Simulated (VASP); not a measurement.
# BN (F-43m) in VASP: a series of runs

The runs below take BN through vibrations by perturbation theory, single point, with PBE.

Everything below comes from runs of VASP 6.6.1. Logs are shortened: lines on timing, memory, paths and dates and some standing lists are left out, and cuts for length are marked.

## 1. The cell of the first run

The structure is cubic, space group F-43m (No. 216). Conventional cell: a = 3.600 Å, b = 3.600 Å, c = 3.600 Å, α = 90.00°, β = 90.00°, γ = 90.00°. B (site symmetry -43m) has 4 N at 1.56 Å within 2.1 Å. N (site symmetry -43m) has 4 B at 1.56 Å within 2.1 Å.

## 2. Vibrations by perturbation theory, PBE (5.83 Å³/atom)

The input, INCAR:

```
PREC = Accurate ; ENCUT = 600
EDIFF = 1E-8 ; ISMEAR = 0
SIGMA = 0.01 ; LREAL = False
LASPH = True ; NELM = 120
ALGO = Normal ; ISIF = 2
LWAVE = False ; LCHARG = False
GGA = PE ; NBANDS = 11
IBRION = 8 ; NSW = 1
LEPSILON = True ; GGA_COMPAT = False
```

The input, KPOINTS:

```
Automatic mesh
0
Gamma
  12 12 12
```

The input, POSCAR:

```
BN
1.0
    0.0000000000      1.8001629998      1.8001629998
    1.8001629998      0.0000000000      1.8001629998
    1.8001629998      1.8001629998      0.0000000000
B N
1 1
Direct
    0.0000000000      0.0000000000      0.0000000000
    0.2500000000      0.2500000000      0.2500000000
```

Potentials or basis: VASP PAW PBE potentials, release 64 (B, N).

Started as:

```
$ cat potpaw_PBE.64/B/POTCAR potpaw_PBE.64/N/POTCAR > POTCAR
$ mpirun -np 1 vasp_std > vasp.out
```

OUTCAR:

```text
PREC = Accurate
   ENCUT = 600
   EDIFF = 1E-8
   ISMEAR = 0
   LREAL = False
   LASPH = True
   NELM = 120
   ISIF = 2
   GGA = PE
   IBRION = 8
   NSW = 1
   LEPSILON = True

 ion  position               nearest neighbor table
   1  0.000  0.000  0.000-   2 1.56   2 1.56   2 1.56   2 1.56
   2  0.250  0.250  0.250-   1 1.56   1 1.56   1 1.56   1 1.56

  LATTYP: Found a face centered cubic cell.
 ALAT       =     3.6003259996

  Lattice vectors:

 A1 = (   0.0000000000,   1.8001629998,   1.8001629998)
 A2 = (   1.8001629998,   0.0000000000,   1.8001629998)
 A3 = (   1.8001629998,   1.8001629998,   0.0000000000)

Analysis of symmetry for initial positions (statically):
=====================================================================
 Subroutine PRICEL returns:
 Original cell was already a primitive cell.

 Routine SETGRP: Setting up the symmetry group for a
 face centered cubic supercell.

 Subroutine GETGRP returns: Found 24 space group operations
 (whereof 24 operations were pure point group operations)
 out of a pool of 48 trial point group operations.

The static configuration has the point symmetry T_d .

Analysis of symmetry for dynamics (positions and initial velocities):
=====================================================================
 Subroutine PRICEL returns:
 Original cell was already a primitive cell.

 Routine SETGRP: Setting up the symmetry group for a
 face centered cubic supercell.

 Subroutine GETGRP returns: Found 24 space group operations
 (whereof 24 operations were pure point group operations)
 out of a pool of 48 trial point group operations.

The dynamic configuration has the point symmetry T_d .

 Subroutine INISYM returns: Found 24 space group operations
 (whereof 24 operations are pure point group operations),
 and found     1 'primitive' translations

----------------------------------------------------------------------------------------

                                     Primitive cell

  volume of cell :      11.6672

  direct lattice vectors                    reciprocal lattice vectors
     0.000000000  1.800163000  1.800163000    -0.277752626  0.277752626  0.277752626
     1.800163000  0.000000000  1.800163000     0.277752626 -0.277752626  0.277752626
     1.800163000  1.800163000  0.000000000     0.277752626  0.277752626 -0.277752626

  length of vectors
     2.545814929  2.545814929  2.545814929     0.481081660  0.481081660  0.481081660

  position of ions in fractional coordinates (direct lattice)
     0.000000000  0.000000000  0.000000000
     0.250000000  0.250000000  0.250000000

  ion indices of the primitive-cell ions
   primitive index   ion index
                 1           1
                 2           2

----------------------------------------------------------------------------------------

 KPOINTS: Automatic mesh

Automatic generation of k-mesh.
 Grid dimensions read from file:
 generate k-points for:   12   12   12

 Generating k-lattice:

  Cartesian coordinates                     Fractional coordinates (reciprocal lattice)
    -0.023146052  0.023146052  0.023146052     0.083333333  0.000000000  0.000000000
     0.023146052 -0.023146052  0.023146052     0.000000000  0.083333333  0.000000000
     0.023146052  0.023146052 -0.023146052     0.000000000  0.000000000  0.083333333

  Length of vectors
     0.040090138  0.040090138  0.040090138

  Shift w.r.t. Gamma in fractional coordinates (k-lattice)
     0.000000000  0.000000000  0.000000000

 Subroutine IBZKPT returns following result:
 ===========================================

 Found     72 irreducible k-points:

 Following reciprocal coordinates:
            Coordinates               Weight
  0.000000  0.000000  0.000000      1.000000
  0.083333  0.000000  0.000000      8.000000
  0.166667  0.000000  0.000000      8.000000
[... 439 lines left out ...]
      direct lattice vectors                 reciprocal lattice vectors
     0.000000000  1.800163000  1.800163000    -0.277752626  0.277752626  0.277752626
     1.800163000  0.000000000  1.800163000     0.277752626 -0.277752626  0.277752626
     1.800163000  1.800163000  0.000000000     0.277752626  0.277752626 -0.277752626

 POSITION                                       TOTAL-FORCE (eV/Angst)
 -----------------------------------------------------------------------------------
      0.00000      0.00000      0.00000        -0.000000     -0.000000     -0.000000
      0.90008      0.90008      0.90008         0.000000      0.000000      0.000000
 -----------------------------------------------------------------------------------
    total drift:                                0.000000      0.000000      0.000000

  FREE ENERGIE OF THE ION-ELECTRON SYSTEM (eV)
  ---------------------------------------------------
  free  energy   TOTEN  =       -17.4481686515 eV

  energy  without entropy=      -17.4481686515  energy(sigma->0) =      -17.44816865

 HEAD OF MICROSCOPIC STATIC DIELECTRIC TENSOR (INDEPENDENT PARTICLE, excluding Hartree and local field effects)
 ------------------------------------------------------
           4.686798     0.000000    -0.000000
           0.000000     4.686798     0.000000
           0.000000    -0.000000     4.686798
 ------------------------------------------------------

 Free energy of the ion-electron system (eV)
  ---------------------------------------------------
  ---------------------------------------------------
  free energy    TOTEN  =        -0.12523095 eV

  energy without entropy =       -0.12523095

------------------------ aborting loop because EDIFF is reached ----------------------------------------

--------------------------------------- Ionic step        2  -------------------------------------------

------------------------ aborting loop because EDIFF is reached ----------------------------------------

--------------------------------------- Ionic step        3  -------------------------------------------

------------------------ aborting loop because EDIFF is reached ----------------------------------------

 PIEZOELECTRIC TENSOR FIELD DIRECTION 3  (e Angst)
 -----------------------------------------------------------------------------
    -0.00032 -0.75590  0.00000           ( -0.00000 -0.00412  0.00000)
    -0.75590 -0.00032  0.00000           ( -0.00412 -0.00000  0.00000)
     0.00000  0.00000  0.00025           (  0.00000  0.00000 -0.00000)

 PIEZOELECTRIC TENSOR FIELD DIRECTION 3  (C/m^2)
 -----------------------------------------------------------------------------
    -0.00044 -1.03803  0.00000
    -1.03803 -0.00044  0.00000
     0.00000  0.00000  0.00034

--------------------------------------- Ionic step        4  -------------------------------------------

------------------------ aborting loop because EDIFF is reached ----------------------------------------

[... ionic steps 5 to 6 ...]

--------------------------------------- Ionic step        7  -------------------------------------------

 Free energy of the ion-electron system (eV)
  ---------------------------------------------------
  ---------------------------------------------------
  free energy    TOTEN  =        -0.23089908 eV

  energy without entropy =       -0.23089908

------------------------ aborting loop because EDIFF is reached ----------------------------------------

 INTERNAL STRAIN TENSOR  FOR ION    2  DIRECTION 1   (eV/Angst):
 -----------------------------------------------------------------------------
    -0.01473  0.00000  0.00000
     0.00000  0.00844 -2.42293
     0.00000 -2.42293  0.00844

 MACROSCOPIC STATIC DIELECTRIC TENSOR (including local field effects in DFT)
 ------------------------------------------------------
           4.593865     0.000000    -0.000000
          -0.000000     4.593865     0.000000
           0.000000     0.000000     4.593865
 ------------------------------------------------------

 PIEZOELECTRIC TENSOR (including local field effects)  for field in x, y, z        (e  Angst)
          XX          YY          ZZ          XY          YZ          ZX
  --------------------------------------------------------------------------------
  x    -0.00000    -0.00000    -0.00000     0.00000    -0.75626     0.00000
  y     0.00000     0.00000     0.00000     0.00000     0.00000    -0.75626
  z    -0.00000    -0.00000    -0.00000    -0.75626     0.00000     0.00000

 PIEZOELECTRIC TENSOR (including local field effects)  for field in x, y, z        (C/m^2)
          XX          YY          ZZ          XY          YZ          ZX
  --------------------------------------------------------------------------------
  x    -0.00000    -0.00000    -0.00000     0.00000    -1.03852     0.00000
  y     0.00000     0.00000     0.00000     0.00000     0.00000    -1.03852
  z    -0.00000    -0.00000    -0.00000    -1.03852     0.00000     0.00000

 BORN EFFECTIVE CHARGES (including local field effects) (in |e|, cummulative output)
 ---------------------------------------------------------------------------------
 ion    1
    1     1.90147    -0.00000     0.00000
    2     0.00000     1.90147     0.00000
    3    -0.00000     0.00000     1.90147
 ion    2
    1    -1.90147     0.00000    -0.00000
    2    -0.00000    -1.90147    -0.00000
    3     0.00000    -0.00000    -1.90147

 INTERNAL STRAIN TENSOR FOR ION    2 for displacements in x,y,z  (eV/Angst):
          X           Y           Z          XY          YZ          ZX
  --------------------------------------------------------------------------------
  x     0.00000     0.00000     0.00000     0.00000    -2.42293     0.00000
  y     0.00000     0.00000     0.00000     0.00000     0.00000    -2.42293
  z     0.00000     0.00000     0.00000    -2.42293     0.00000     0.00000

 SECOND DERIVATIVES (NOT SYMMETRIZED)
 ------------------------------------
               1X          1Y          1Z          2X          2Y          2Z
  1X   -24.984606    0.000000    0.000000   24.984606    0.000000    0.000000
  1Y     0.000000  -24.984606    0.000000    0.000000   24.984606    0.000000
  1Z     0.000000    0.000000  -24.984606    0.000000    0.000000   24.984606
  2X    24.985454    0.000000    0.000000  -24.985454    0.000000    0.000000
  2Y     0.000000   24.985454    0.000000    0.000000  -24.985454    0.000000
  2Z     0.000000    0.000000   24.985454    0.000000    0.000000  -24.985454

 Eigenvectors and eigenvalues of the dynamical matrix
 ----------------------------------------------------

   1 f  =   31.637970 THz   198.787230 2PiTHz 1055.329091 cm-1   130.844072 meV
             X         Y         Z           dx          dy          dz
      0.000000  0.000000  0.000000     0.000000   -0.751182    0.000000
      0.900081  0.900081  0.900081     0.000000    0.660095    0.000000
[... 21 lines left out ...]
   6 f/i=    0.000266 THz     0.001673 2PiTHz    0.008883 cm-1     0.001101 meV
             X         Y         Z           dx          dy          dz
      0.000000  0.000000  0.000000    -0.587615   -0.294105    0.062734
      0.900081  0.900081  0.900081    -0.668702   -0.334689    0.071391

--------------------------------------------------------------------------------------------------------

 MACROSCOPIC STATIC DIELECTRIC TENSOR IONIC CONTRIBUTION
 ------------------------------------------------------
           2.244404    -0.000000     0.000000
          -0.000000     2.244404    -0.000000
           0.000000    -0.000000     2.244404
 ------------------------------------------------------

 ELASTIC MODULI CONTR FROM IONIC RELAXATION (kBar)
 Direction    XX          YY          ZZ          XY          YZ          ZX
 --------------------------------------------------------------------------------
 XX          -0.0000     -0.0000     -0.0000      0.0000      0.0000      0.0000
 YY          -0.0000     -0.0000     -0.0000      0.0000      0.0000      0.0000
 ZZ          -0.0000     -0.0000     -0.0000      0.0000      0.0000      0.0000
 XY           0.0000      0.0000      0.0000    -29.9037     -0.0000      0.0000
 YZ           0.0000      0.0000      0.0000     -0.0000    -29.9037      0.0000
 ZX           0.0000      0.0000      0.0000      0.0000      0.0000    -29.9037
 --------------------------------------------------------------------------------

 PIEZOELECTRIC TENSOR IONIC CONTR  for field in x, y, z        (C/m^2)
          XX          YY          ZZ          XY          YZ          ZX
  --------------------------------------------------------------------------------
  x    -0.00000    -0.00000    -0.00000     0.00000     0.24377    -0.00000
  y    -0.00000    -0.00000    -0.00000    -0.00000    -0.00000     0.24377
  z    -0.00000    -0.00000    -0.00000     0.24377     0.00000    -0.00000
```

It took 2.6 min on 1 thread of Intel Xeon (Emerald Rapids), shared host; peak memory 0.22 GiB.

What came out:

- Electronic dielectric tensor (diagonal): 4.59
- Born charges (mean of the diagonal): B +1.90; N -1.90 e
- Highest phonon frequency at Γ, LO-TO splitting left out: 1055 cm⁻¹

Phonon frequencies in cm⁻¹ (negative: imaginary):
```csv
q point,frequencies
"(0.000, 0.000, 0.000)",0 0 0 1055 1055 1055
```

Electronic dielectric tensor:
```
4.59 0.00 0.00
0.00 4.59 0.00
0.00 0.00 4.59
```

Born effective charge tensors (e):
atom 1, B
```
1.90 0.00 0.00
0.00 1.90 0.00
0.00 0.00 1.90
```
atom 2, N
```
-1.90  0.00  0.00
 0.00 -1.90  0.00
 0.00  0.00 -1.90
```

Caveat: the cell stands under pressure or tension, which shifts response properties.

(Continued in part 2 of 2.)
